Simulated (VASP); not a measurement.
Hg3GeO, 5 atoms in the cell. The structure is orthorhombic, space group Cmmm (No. 65). The conventional cell has a = 7.308 Å, b = 7.522 Å, c = 5.244 Å, α = 90.00°, β = 90.00°, γ = 90.00°. Ge (site symmetry mmm) has 6 Hg at 2.62 Å within 3.5 Å. Hg (site symmetry mmm) has 2 Ge at 2.62 Å within 3.5 Å. Hg (site symmetry 2/m) has 2 Ge at 2.62 Å within 3.5 Å. O (site symmetry mmm) has 12 Hg at 3.65 to 3.76 Å and 8 Ge at 4.50 to 4.58 Å within 4.8 Å. The cell was generated, and may not be a known phase.

```yaml
Program: VASP 6.6.1
Task: single point
Functional: PBE
Potentials_or_basis: VASP PAW PBE potentials, release 64 (Ge_d, Hg, O)
Cutoff: 600 eV
k_mesh: 3 × 3 × 3
Occupations: gaussian, width 0.15 eV
Spin: no spin polarisation
Dipole_correction: no
Further_INCAR_settings: ALGO = Normal; EDIFF = 1e-06; NBANDS = 36
```

Potentials or basis: VASP PAW PBE potentials, release 64 (Ge_d, Hg, O).

Run with:

```bash
$ cat potpaw_PBE.64/Ge_d/POTCAR potpaw_PBE.64/Hg/POTCAR potpaw_PBE.64/O/POTCAR > POTCAR
$ mpirun -np 1 vasp_std > vasp.out
```

Hardware: 1 thread of Intel Xeon 8481C (shared host).

Question: Estimate the wall time of this run.

Answer: Wall time 98 s on 1 thread of Intel Xeon 8481C (shared host), peak memory 0.28 GiB. Counts: scf iterations 18, k points 8.
